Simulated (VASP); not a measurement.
# Mg in VASP: notebook

Mg is run at these levels: PBE; tasks: single point.

Everything below comes from runs of VASP 6.6.1. Logs are shortened: lines on timing, memory, paths and dates and some standing lists are left out, and cuts for length are marked.

## 1. The cell of the first run

The structure is trigonal, space group R-3m (No. 166). Conventional cell: a = 3.227 Å, b = 3.227 Å, c = 23.404 Å, α = 90.00°, β = 90.00°, γ = 120.00°. Mg (site symmetry 3m) has 12 Mg at 3.19 to 3.23 Å within 4.2 Å. Mg (site symmetry -3m) has 12 Mg at 3.20 to 3.23 Å within 4.2 Å.

## 2. Single point, PBE

File INCAR:

```
SYSTEM = Mg
PREC     = Accurate       ! precision mode
ENCUT    = 520            ! plane-wave cutoff, eV
EDIFF    = 1E-6           ! SCF threshold, eV
ISMEAR   = -1             ! smearing method
SIGMA    = 0.05           ! smearing width, eV
LREAL    = .FALSE.        ! projectors in reciprocal space
LASPH    = .TRUE.         ! aspherical terms in the spheres
NELM     = 80             ! most SCF steps
ALGO     = Normal         ! electronic algorithm
ISIF     = 2              ! what is computed and relaxed
LWAVE    = .FALSE.        ! write WAVECAR
LCHARG   = .TRUE.         ! write CHGCAR
GGA      = PE             ! functional
LELF     = .TRUE.         ! ELF
LVHAR    = .TRUE.       
NBANDS   = 10             ! bands
```

File KPOINTS:

```
regular mesh
0
G
  10 10 10
  0 0 0
```

File POSCAR:

```
Mg
1.0
    1.6136532218      0.9316431221      7.8012031218
   -1.6136532218      0.9316431221      7.8012031218
    0.0000000000     -1.8632862440      7.8012031218
Mg
3
Direct
    0.7780644100      0.7780644100      0.7780644100
    0.2219355900      0.2219355900      0.2219355900
    0.0000000000      0.0000000000      0.0000000000
```

Potentials or basis: VASP PAW PBE potentials, release 64 (Mg).

Launch:

```console
> cat potpaw_PBE.64/Mg/POTCAR > POTCAR
> mpirun -np 1 vasp_std > vasp.out
```

OUTCAR:

```text
SYSTEM = Mg
   PREC = Accurate
   ENCUT = 520
   EDIFF = 1E-6
   ISMEAR = -1
   LREAL = .FALSE.
   LASPH = .TRUE.
   NELM = 80
   ISIF = 2
   GGA = PE

 ion  position               nearest neighbor table
   1  0.778  0.778  0.778-   2 3.19   2 3.19   2 3.19   3 3.20   3 3.20   3 3.20
   2  0.222  0.222  0.222-   1 3.19   1 3.19   1 3.19   3 3.20   3 3.20   3 3.20
   3  0.000  0.000  0.000-   1 3.20   1 3.20   2 3.20   2 3.20   1 3.20   2 3.20

  LATTYP: Found a trigonal (rhomboedric) cell.
 ALAT       =     8.0206362450
 COS(alpha) =     0.9190470325

  Lattice vectors:

 A1 = (   1.6136532218,   0.9316431221,   7.8012031218)
 A2 = (  -1.6136532218,   0.9316431221,   7.8012031218)
 A3 = (   0.0000000000,  -1.8632862440,   7.8012031218)

Analysis of symmetry for initial positions (statically):
=====================================================================
 Subroutine PRICEL returns:
 Original cell was already a primitive cell.

 Routine SETGRP: Setting up the symmetry group for a
 trigonal (rhombohedral) supercell.

 Subroutine GETGRP returns: Found 12 space group operations
 (whereof 12 operations were pure point group operations)
 out of a pool of 12 trial point group operations.

The static configuration has the point symmetry D_3d.

Analysis of symmetry for dynamics (positions and initial velocities):
=====================================================================
 Subroutine PRICEL returns:
 Original cell was already a primitive cell.

 Routine SETGRP: Setting up the symmetry group for a
 trigonal (rhombohedral) supercell.

 Subroutine GETGRP returns: Found 12 space group operations
 (whereof 12 operations were pure point group operations)
 out of a pool of 12 trial point group operations.

The dynamic configuration has the point symmetry D_3d.

 Subroutine INISYM returns: Found 12 space group operations
 (whereof 12 operations are pure point group operations),
 and found     1 'primitive' translations

----------------------------------------------------------------------------------------

                                     Primitive cell

  volume of cell :      70.3676

  direct lattice vectors                    reciprocal lattice vectors
     1.613653222  0.931643122  7.801203122     0.309855918  0.178895398  0.042728452
    -1.613653222  0.931643122  7.801203122    -0.309855918  0.178895398  0.042728452
[... 93 lines left out ...]
   ISIF   =      2    stress and relaxation
   ISYM   =      2    0-nonsym 1-usesym 2-fastsym
   POTIM  = 0.5000    time-step for ionic-motion
   TEBEG  =    0.0;   TEEND  =   0.0 temperature during run
   PSTRESS=    0.0 pullay stress
   NELECT =       6.0000    total number of electrons
   NUPDOWN=      -1.0000    fix difference up-down
   EMIN   =  10.00;   EMAX   =-10.00  energy-range for DOS
   EFERMI =   0.00;   METHOD = LEGACY
   ISMEAR =    -1;   SIGMA  =   0.05  broadening in eV -4-tet -1-fermi 0-gaus
   EFERMI_NEDOS =   21; number of points for ismear=-14 and -15
   IALGO  =     38    algorithm
   IMIX   =      4    mixing-type and parameters
     AMIX     =   0.40;   BMIX     =  1.00
     AMIX_MAG =   1.60;   BMIX_MAG =  1.00
  volume/ion in A,a.u.               =      23.46       158.29
  Fermi-wavevector in a.u.,A,eV,Ry     =   0.720556  1.361653  7.064157  0.519201
  Thomas-Fermi vector in A             =   1.810038
   LORBIT       =      0    0 simple, 1 ext, 2 COOP (PROOUT), +10 PAW based schemes
   GGA     = PE    functional components
   LHFCALC =     F    Hartree Fock is set to
   AEXX    =    0.0000 exact exchange contribution
   IVDW    =     0    specifies the selected vdW correction
   LEPSILON=     F    determine dielectric tensor
   LRPA    =     F    only Hartree local field effects (RPA)
 non-spin polarized calculation
  energy-cutoff  :      520.00
  volume of cell :       70.37
 maximum number of plane-waves:      1922
   NGX = 29   NGY = 29   NGZ = 29

 number of electron       6.0000000 magnetization

 Free energy of the ion-electron system (eV)
  ---------------------------------------------------
  ext. energy  EPLUGINS =         0.00000000
  ---------------------------------------------------
  free energy    TOTEN  =        -4.50162049 eV

  energy without entropy =       -4.48833998  energy(sigma->0) =       -4.49498024

 E-fermi :   2.5689     XC(G=0):  -8.4248

 val. band max:        2.5612870815   @ k =  -0.3000   0.4000   0.1000
 cond. band min:       2.5691908376   @ k =   0.4000   0.3000   0.3000
 fundamental gap:      0.0079037561
 Fermi energy:         2.5688801822

 k-point     1 :       0.0000    0.0000    0.0000
  band No.  band energies     occupation
      1      -4.3176      2.00000
      2      -1.8776      2.00000
      3      -1.8583      2.00000
      4       5.1976      0.00000
      5       5.2040      0.00000
      6      13.4461      0.00000
      7      13.4462      0.00000
      8      13.5469      0.00000
      9      13.5470      0.00000
     10      13.8454      0.00000
[... 287 lines left out ...]
 k-point    24 :       0.4000    0.3000   -0.0000
  band No.  band energies     occupation
      1      -1.7062      2.00000
      2      -0.4286      2.00000
      3       1.7373      2.00000
      4       4.1224      0.00000
      5       4.4297      0.00000
      6       5.5716      0.00000
      7       7.3320      0.00000
      8       8.3994      0.00000
      9       9.0880      0.00000
     10       9.4636      0.00000

 [... further k-points ...]

------------------------ aborting loop because EDIFF is reached ----------------------------------------

  FORCE on cell =-STRESS in cart. coord.  units (eV):
  Direction    XX          YY          ZZ          XY          YZ          ZX
  --------------------------------------------------------------------------------------
  -------------------------------------------------------------------------------------
  Total       -0.5250068     -0.5250068      0.0588156      0.0000000      0.0000000      0.0000000
  in kB      -11.9537147    -11.9537147      1.3391533      0.0000000      0.0000000      0.0000000
  external PRESSURE =      -7.5227587 kB  Pullay stress =       0.0000000 kB

 VOLUME and BASIS-vectors are now :
 -----------------------------------------------------------------------------
  energy-cutoff  :      520.00
  volume of cell :       70.37
      direct lattice vectors                 reciprocal lattice vectors
     1.613653222  0.931643122  7.801203122     0.309855918  0.178895398  0.042728452
    -1.613653222  0.931643122  7.801203122    -0.309855918  0.178895398  0.042728452
     0.000000000 -1.863286244  7.801203122     0.000000000 -0.357790795  0.042728452

 POSITION                                       TOTAL-FORCE (eV/Angst)
 -----------------------------------------------------------------------------------
      0.00000      0.00000     18.20952         0.000000     -0.000000     -0.015744
      0.00000      0.00000      5.19409         0.000000      0.000000      0.015744
      0.00000      0.00000      0.00000        -0.000000      0.000000     -0.000000
 -----------------------------------------------------------------------------------
    total drift:                                0.000000      0.000000     -0.000000

  FREE ENERGIE OF THE ION-ELECTRON SYSTEM (eV)
  ---------------------------------------------------
  free  energy   TOTEN  =        -4.5016204945 eV

  energy  without entropy=       -4.4883399771  energy(sigma->0) =       -4.49498024
```

stdout:

```text
POSCAR found type information on POSCAR Mg
 POSCAR found :  1 types and       3 ions
 scaLAPACK will be used
 LDA part: xc-table for (Slater+PW92), standard interpolation
 POSCAR, INCAR and KPOINTS ok, starting setup
 FFT: planning ... GRIDC
 FFT: planning ... GRID_SOFT
 FFT: planning ... GRID
 WAVECAR not read
 entering main loop
```

Wall time 4.2 min (1 thread of Intel Xeon 8259CL, shared host); peak memory 0.46 GiB.

What came out:

```
Free energy            : -4.5016 eV
Pressure               : -0.8 GPa
Largest force          : 0.016 eV/Å
Band gap on the k mesh : zero (bands 3 and 4 overlap by 1.74 eV)
```

Forces on the atoms (eV/Å):
```
Mg   0.000  0.000 -0.016
Mg   0.000  0.000  0.016
Mg   0.000  0.000  0.000
```

Levels at points of the mesh, in eV from the Fermi level:
| k point | band 1 | band 2 | band 3 | band 4 | band 5 | band 6 | band 7 | band 8 |
| --- | --- | --- | --- | --- | --- | --- | --- | --- |
| (0.00, 0.00, 0.00) | -6.89 | -4.45 | -4.43 | 2.63 | 2.64 | 10.88 | 10.88 | 10.98 |
| (0.50, 0.00, 0.00) | -2.12 | -2.11 | -0.86 | -0.16 | 0.89 | 1.20 | 5.57 | 5.63 |
| (0.50, 0.50, 0.00) | -1.94 | -1.90 | -1.36 | -0.85 | 1.80 | 2.24 | 4.19 | 4.36 |
| (0.50, 0.50, 0.50) | -6.28 | -6.25 | -1.66 | -1.22 | 7.63 | 7.65 | 10.73 | 10.73 |

## 3. Single point, PBE

This run uses another cell than the first one, of 23.91 Å³/atom.

File INCAR:

```
PREC = Accurate
ENCUT = 520
EDIFF = 1E-7
ISMEAR = -1
SIGMA = 0.05
LREAL = False
LASPH = True
NELM = 100
ALGO = Normal
ISIF = 2
LWAVE = False
LCHARG = False
GGA = PE
NBANDS = 10
```

File KPOINTS:

```
regular mesh
0
Gamma
  10 10 10
```

File POSCAR:

```
Mg
1.0
    1.6239315450      0.9375773147      7.8508936534
   -1.6239315450      0.9375773147      7.8508936534
    0.0000000000     -1.8751546293      7.8508936534
Mg
3
Direct
    0.7780644100      0.7780644100      0.7780644100
    0.2219355900      0.2219355900      0.2219355900
    0.0000000000      0.0000000000      0.0000000000
```

Potentials or basis: VASP PAW PBE potentials, release 64 (Mg).

Launch:

```console
> cat potpaw_PBE.64/Mg/POTCAR > POTCAR
> mpirun -np 1 vasp_std > vasp.out
```

It took 4.6 min on 1 thread of Intel Xeon 8259CL, shared host; peak memory 0.49 GiB.

It converged, with:

| Property | Result |
| --- | --- |
| Free energy | -4.4927 eV |
| Pressure | -1.4 GPa |
| Largest force | 0.014 eV/Å |
| Band gap on the k mesh | zero (bands 3 and 4 overlap by 1.74 eV) |

Forces in eV/Å, atoms in the order of the input:
```
Mg   0.000  0.000 -0.014
Mg   0.000  0.000  0.014
Mg   0.000  0.000  0.000
```

Stress tensor (GPa, compression positive):
```
-1.79  0.00  0.00
 0.00 -1.79  0.00
 0.00  0.00 -0.50
```

Levels at points of the mesh, in eV from the Fermi level:
| k point | band 1 | band 2 | band 3 | band 4 | band 5 | band 6 | band 7 |
| --- | --- | --- | --- | --- | --- | --- | --- |
| (0.00, 0.00, 0.00) | -6.81 | -4.40 | -4.38 | 2.60 | 2.60 | 10.76 | 10.76 |
| (0.50, 0.00, 0.00) | -2.10 | -2.08 | -0.84 | -0.17 | 0.88 | 1.19 | 5.52 |
| (0.50, 0.50, 0.00) | -1.92 | -1.88 | -1.34 | -0.85 | 1.78 | 2.22 | 4.13 |
| (0.50, 0.50, 0.50) | -6.21 | -6.18 | -1.63 | -1.22 | 7.54 | 7.56 | 10.62 |

[end of part 1 of 2]
